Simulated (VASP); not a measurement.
# CsGa (P1) in VASP: single point with PBE

Aim: the single point of CsGa with PBE.

All numbers are computed with VASP 6.6.1; they aren't measurements. Logs are shortened: lines on timing, memory, paths and dates and some standing lists are left out, and cuts for length are marked.

**1. The cell of the first run**

The typed cell holds 8 atoms: a = 3.932 Å, b = 3.932 Å, c = 22.951 Å, α = 88.94°, β = 89.74°, γ = 89.44°.

**2. Single point, PBE**

INCAR

```
  PREC = Accurate
  ENCUT = 500
  EDIFF = 1E-6
  ISMEAR = 0
  SIGMA = 0.2
  LREAL = F
  LASPH = T
  NELM = 120
  ALGO = Normal
  ISIF = 2
  LWAVE = F
  LCHARG = F
  GGA = PE
  NBANDS = 54
  GGA_COMPAT = F
```

KPOINTS

```
Automatic mesh
0
Gamma
  6 6 1
```

POSCAR

```
CsGa
1.0
    3.9323582784      0.0191232535      0.0085466500
    0.0192504263      3.9321575403      0.0354443258
    0.0522307626      0.2159642207     22.9502265302
Cs Ga
4 4
Direct
    0.0061694495      0.5096073696      0.1106296145
   -0.0039747875      0.5083573837      0.6105183260
    0.5042392263     -0.0140717047      0.3895001097
    0.4936036563     -0.0040378995      0.8893528205
    1.0056638748      0.4966749466      0.2713398811
    0.9952373755      0.5027244559      0.7712462582
    0.5048890066      0.9991129569      0.2287764815
    0.4941721984      1.0016324916      0.7286365084
```

Potentials or basis: VASP PAW PBE potentials, release 64 (Cs_sv, Ga_d).

Started as:

```
$ cat potpaw_PBE.64/Cs_sv/POTCAR potpaw_PBE.64/Ga_d/POTCAR > POTCAR
$ mpirun -np 1 vasp_std > vasp.out
```

OUTCAR:

```text
PREC = Accurate
   ENCUT = 500
   EDIFF = 1E-6
   ISMEAR = 0
   LREAL = F
   LASPH = T
   NELM = 120
   ISIF = 2
   GGA = PE

 ion  position               nearest neighbor table
   1  0.006  0.510  0.111-
   2  0.996  0.508  0.611-
   3  0.504  0.986  0.390-
   4  0.494  0.996  0.889-
   5  0.006  0.497  0.271-
   6  0.995  0.503  0.771-
   7  0.505  0.999  0.229-
   8  0.494  0.002  0.729-

  LATTYP: Found a triclinic cell.
 ALAT       =     3.9323644034
 B/A-ratio  =     5.8365145517
 C/A-ratio  =     1.0000126288
 COS(alpha) =     0.0044947311
 COS(beta)  =     0.0097776273
 COS(gamma) =     0.0184333846

  Lattice vectors:

 A1 = (   0.0192504263,   3.9321575403,   0.0354443258)
 A2 = (   0.0522307626,   0.2159642207,  22.9502265302)
 A3 = (   3.9323582784,   0.0191232535,   0.0085466500)

Analysis of symmetry for initial positions (statically):
=====================================================================
 Subroutine PRICEL returns:
 Original cell was already a primitive cell.

 Routine SETGRP: Setting up the symmetry group for a
 triclinic supercell.

 Subroutine GETGRP returns: Found  1 space group operations
 (whereof  1 operations were pure point group operations)
 out of a pool of  2 trial point group operations.

The static configuration has the point symmetry C_1 .

Analysis of symmetry for dynamics (positions and initial velocities):
=====================================================================
 Subroutine PRICEL returns:
 Original cell was already a primitive cell.

 Routine SETGRP: Setting up the symmetry group for a
 triclinic supercell.

 Subroutine GETGRP returns: Found  1 space group operations
 (whereof  1 operations were pure point group operations)
 out of a pool of  2 trial point group operations.

The dynamic configuration has the point symmetry C_1 .

 Subroutine INISYM returns: Found  1 space group operations
 (whereof  1 operations are pure point group operations),
 and found     1 'primitive' translations

----------------------------------------------------------------------------------------

                                     Primitive cell
[... 97 lines left out ...]
   NELM   =    120;   NELMIN=  2; NELMDL= -5     # of ELM steps
   EDIFF  = 0.1E-05   stopping-criterion for ELM
   LREAL  =      F    real-space projection
   EDIFFG = 0.1E-04   stopping-criterion for IOM
   NSW    =      0    number of steps for IOM
   IBRION =     -1    ionic relax: 0-MD 1-quasi-New 2-CG
   NFREE  =      0    steps in history (QN), initial steepest desc. (CG)
   ISIF   =      2    stress and relaxation
   ISYM   =      2    0-nonsym 1-usesym 2-fastsym
   POTIM  = 0.5000    time-step for ionic-motion
   TEBEG  =    0.0;   TEEND  =   0.0 temperature during run
   PSTRESS=    0.0 pullay stress
   NELECT =      88.0000    total number of electrons
   NUPDOWN=      -1.0000    fix difference up-down
   EMIN   =  10.00;   EMAX   =-10.00  energy-range for DOS
   EFERMI =   0.00;   METHOD = LEGACY
   ISMEAR =     0;   SIGMA  =   0.20  broadening in eV -4-tet -1-fermi 0-gaus
   EFERMI_NEDOS =   21; number of points for ismear=-14 and -15
   IALGO  =     38    algorithm
   IMIX   =      4    mixing-type and parameters
     AMIX     =   0.40;   BMIX     =  1.00
     AMIX_MAG =   1.60;   BMIX_MAG =  1.00
  volume/ion in A,a.u.               =      44.35       299.31
  Fermi-wavevector in a.u.,A,eV,Ry     =   1.028557  1.943691 14.394012  1.057930
  Thomas-Fermi vector in A             =   2.162560
   LORBIT       =      0    0 simple, 1 ext, 2 COOP (PROOUT), +10 PAW based schemes
   GGA     = PE    functional components
   LHFCALC =     F    Hartree Fock is set to
   AEXX    =    0.0000 exact exchange contribution
   IVDW    =     0    specifies the selected vdW correction
   LEPSILON=     F    determine dielectric tensor
   LRPA    =     F    only Hartree local field effects (RPA)
 non-spin polarized calculation
 Gauss-broadening in eV      SIGMA  =   0.20
  energy-cutoff  :      500.00
  volume of cell :      354.83
 maximum number of plane-waves:      9052
 NGX is ok and might be reduce to    30

 number of electron      88.0000008 magnetization

 Free energy of the ion-electron system (eV)
  ---------------------------------------------------
  ext. energy  EPLUGINS =         0.00000000
  ---------------------------------------------------
  free energy    TOTEN  =       -14.03673639 eV

  energy without entropy =      -13.90349927  energy(sigma->0) =      -13.97011783

 E-fermi :   2.4705     XC(G=0):  -7.7461

 val. band max:        2.4423891727   @ k =   0.1667  -0.0000   0.0000
 cond. band min:       2.5342713733   @ k =   0.1667  -0.0000   0.0000
 fundamental gap:      0.0918822006
 Fermi energy:         2.4704808582

 k-point     1 :       0.0000    0.0000    0.0000
  band No.  band energies     occupation
      1     -21.0907      2.00000
      2     -21.0902      2.00000
      3     -21.0887      2.00000
      4     -21.0881      2.00000
      5     -12.3573      2.00000
      6     -12.3573      2.00000
[... 1129 lines left out ...]
     53       4.4617      0.00000
     54       4.5036      0.00000

------------------------ aborting loop because EDIFF is reached ----------------------------------------

  FORCE on cell =-STRESS in cart. coord.  units (eV):
  Direction    XX          YY          ZZ          XY          YZ          ZX
  --------------------------------------------------------------------------------------
  -------------------------------------------------------------------------------------
  Total        0.0206146      0.0215468      0.0694532     -0.0123774     -0.0214308     -0.0016754
  in kB        0.0930815      0.0972908      0.3136037     -0.0558877     -0.0967669     -0.0075650
  external PRESSURE =       0.1679920 kB  Pullay stress =       0.0000000 kB

 VOLUME and BASIS-vectors are now :
 -----------------------------------------------------------------------------
  energy-cutoff  :      500.00
  volume of cell :      354.83
      direct lattice vectors                 reciprocal lattice vectors
     3.932358278  0.019123253  0.008546650     0.254307590 -0.001239887 -0.000567093
     0.019250426  3.932157540  0.035444326    -0.001231677  0.254340889 -0.002390573
     0.052230763  0.215964221 22.950226530    -0.000092802 -0.000392342  0.043576458

 POSITION                                       TOTAL-FORCE (eV/Angst)
 -----------------------------------------------------------------------------------
      0.03985      2.02787      2.55709         0.000432     -0.000246     -0.009356
      3.95840      2.14984     14.03806        -0.000533      0.001395     -0.008540
      2.02217      3.97059      8.97837        -0.000273      0.000848      0.008242
      2.00665      4.11779     20.45037         0.000309     -0.001613      0.009744
      0.04601      2.01171      6.24496         0.000073     -0.001523      0.003351
      3.96359      2.16239     17.72660        -0.001485     -0.000289      0.001468
      2.01659      3.98773      5.29020         0.001108      0.000097     -0.003170
      1.98135      0.17323     16.72665         0.000368      0.001331     -0.001737
 -----------------------------------------------------------------------------------
    total drift:                                0.000216      0.000040      0.000150

  FREE ENERGIE OF THE ION-ELECTRON SYSTEM (eV)
  ---------------------------------------------------
  free  energy   TOTEN  =       -14.0367363856 eV

  energy  without entropy=      -13.9034992748  energy(sigma->0) =      -13.97011783
```

OSZICAR:

```text
N       E                     dE             d eps       ncg     rms          rms(c)
DAV:   1     0.873642421124E+03    0.87364E+03   -0.37021E+04  2194   0.179E+03
DAV:   2     0.145864708605E+03   -0.72778E+03   -0.70470E+03  2516   0.481E+02
DAV:   3    -0.380111198039E+01   -0.14967E+03   -0.14710E+03  2574   0.173E+02
DAV:   4    -0.163487702640E+02   -0.12548E+02   -0.12465E+02  2912   0.507E+01
DAV:   5    -0.166149451396E+02   -0.26617E+00   -0.26542E+00  2526   0.748E+00    0.314E+00
DAV:   6    -0.142284566150E+02    0.23865E+01   -0.34301E+00  2574   0.455E+00    0.149E+00
DAV:   7    -0.140929560706E+02    0.13550E+00   -0.35041E+00  2540   0.353E+00    0.981E-01
DAV:   8    -0.141207037636E+02   -0.27748E-01   -0.20363E+00  2430   0.197E+00    0.817E-01
DAV:   9    -0.141392848956E+02   -0.18581E-01   -0.60128E-01  2554   0.104E+00    0.700E-01
DAV:  10    -0.140396698100E+02    0.99615E-01   -0.32503E-01  2486   0.808E-01    0.190E-01
DAV:  11    -0.140371073006E+02    0.25625E-02   -0.52353E-02  2650   0.682E-01    0.940E-02
DAV:  12    -0.140367185971E+02    0.38870E-03   -0.11916E-02  2520   0.464E-01    0.652E-02
DAV:  13    -0.140368128875E+02   -0.94290E-04   -0.12615E-03  2536   0.134E-01    0.299E-02
DAV:  14    -0.140367496037E+02    0.63284E-04   -0.21954E-04  2844   0.111E-01    0.148E-02
DAV:  15    -0.140367352627E+02    0.14341E-04   -0.95745E-05  2516   0.840E-02    0.500E-03
DAV:  16    -0.140367362241E+02   -0.96138E-06   -0.15088E-05  2764   0.369E-02    0.262E-03
DAV:  17    -0.140367363856E+02   -0.16151E-06   -0.20288E-06  1726   0.123E-02
   1 F= -.14036736E+02 E0= -.13970118E+02  d E =-.133237E+00
```

Run time: 7.6 min. Hardware: 1 thread of Intel Xeon 8481C, shared host; peak memory 0.54 GiB.

What came out:

* Free energy: -14.0367 eV
* Pressure: 0.0 GPa
* Largest force: 0.010 eV/Å
* Band gap on the k mesh: zero (bands 44 and 45 overlap by 0.85 eV)

Forces on the atoms (eV/Å):
```
Cs   0.000  0.000 -0.009
Cs  -0.001  0.001 -0.009
Cs   0.000  0.001  0.008
Cs   0.000 -0.002  0.010
Ga   0.000 -0.002  0.003
Ga  -0.001  0.000  0.001
Ga   0.001  0.000 -0.003
Ga   0.000  0.001 -0.002
```

Levels at points of the mesh, in eV from the Fermi level:
```csv
k point,band 41,band 42,band 43,band 44,band 45,band 46,band 47,band 48
"(0.00, 0.00, 0.00)",-1.20,-0.71,-0.50,0.58,0.59,1.03,1.03,1.11
"(0.50, 0.00, 0.00)",-0.63,-0.61,-0.49,-0.47,0.77,0.79,1.15,1.18
"(0.00, 0.50, 0.00)",-0.64,-0.60,-0.50,-0.45,0.74,0.82,1.11,1.22
"(0.50, 0.50, 0.00)",-2.22,-2.22,-2.20,-2.19,-0.28,-0.27,-0.21,-0.20
```

Caveat: spin-orbit coupling is left out, which moves the levels of the heavy elements.

The gap in the log of VASP goes by the Fermi energy; the results here count the filled bands.